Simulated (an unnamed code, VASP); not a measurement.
Two plane-wave programs on KF

```
K F
1.0
     0.02896    2.71057    2.71057
     2.71057    0.02896    2.71057
     2.71057    2.71057    0.02896
K F
1 1
Direct
  0.00000 0.00000 0.00000
  0.50000 0.50000 0.50000
```

Alike in both runs: task single point; functional PBE; k mesh 8 × 8 × 8; occupations gaussian, width 0.05 eV; no spin polarisation.

|  | VASP | unnamed code |
| --- | --- | --- |
| version | VASP 6.6.1 | unnamed code |
| potentials or method | VASP PAW PBE potentials, release 64 (K_sv, F) | scalar-relativistic, plane waves, PAW |
| plane-wave cutoff (eV) | 520 | 520 |
| valence electrons in the cell | 16 | 16 |

```tsv
	VASP	unnamed code	unnamed code less VASP
gap on the k mesh at the Fermi level (eV)	6.02	6.03	+0.015
least direct gap on the mesh (eV)	6.02	6.03	+0.015
pressure (GPa)	0.5	0.5	-0.02
traceless stress, the component that is largest in VASP (GPa)	-0.15	-0.15	-0.002
```

How long it took:

|  | VASP | unnamed code |
| --- | --- | --- |
| wall time | not given | 1.2 s |
| run on | 1 core | 1 thread |
| processor | Intel Xeon Platinum 8259CL (Skylake/Cascade Lake) | Intel Xeon 6975P-C (Granite Rapids) |
| launch command | `mpirun -np 1 vasp_std > vasp.out` | `dft run input.yaml --threads 1 --pin off --max-ram 2048MiB --backend cpu --events-out ev --progress --plain --runs-dir out` |

Each time is that of a single run on a host shared with other jobs, which can slow it. A run may also have computed things that aren't shown. The unnamed code was a development build.
